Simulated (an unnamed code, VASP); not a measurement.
# ZnPt: VASP beside the unnamed code

```
Zn Pt
1.0
     2.80553    0.00000    0.00000
     0.00000    2.80553    0.00000
     0.00000    0.00000    3.43835
Zn Pt
1 1
Direct
  0.50000 0.50000 0.50000
  0.00000 0.00000 0.00000
```

Change from the starting cell: volume scaled by 0.94, crystal datasets.

Alike in both runs: task electric field gradients; functional PBEsol; k mesh 11 × 11 × 9; occupations fermi-dirac, width 0.05 eV; no spin polarisation.

```csv
,VASP,unnamed code
version,VASP 6.6.1,unnamed code
potentials or method,"VASP PAW PBE potentials, release 64 (Zn, Pt), cutoff 520 eV","all-electron PAW with datasets made for the crystal, scalar-relativistic"
```

|  | VASP | unnamed code | unnamed code less VASP |
| --- | --- | --- | --- |
| pressure (GPa) | 7.3 | 6.7 | -0.56 |
| traceless stress, the component that is largest in VASP (GPa) | -0.27 | -0.39 | -0.118 |
| size of Vzz on the site where it differs most (V/Å²) | 207.4 | 187.7 | -19.73 |

VASP's potentials were made for PBE, not for PBEsol. The unnamed code ran all-electron here, and VASP with PAW potentials.

Spin-orbit coupling is off throughout.

Time and hardware:

|  | VASP | unnamed code |
| --- | --- | --- |
| wall time | not given | 14 s |
| run on | 1 core | 1 thread |
| processor | Intel Xeon Platinum 8175M (Skylake/Cascade Lake) | Arm Neoverse V1 |
| launch command | `mpirun -np 1 vasp_std > vasp.out` | `dft run input.yaml --threads 1 --pin off --max-ram 3072MiB --backend cpu --events-out ev --progress --plain --runs-dir out` |

Each run was timed once on a host shared with other jobs, which can slow it. A time includes anything else that the run computed. The unnamed code was a development build.
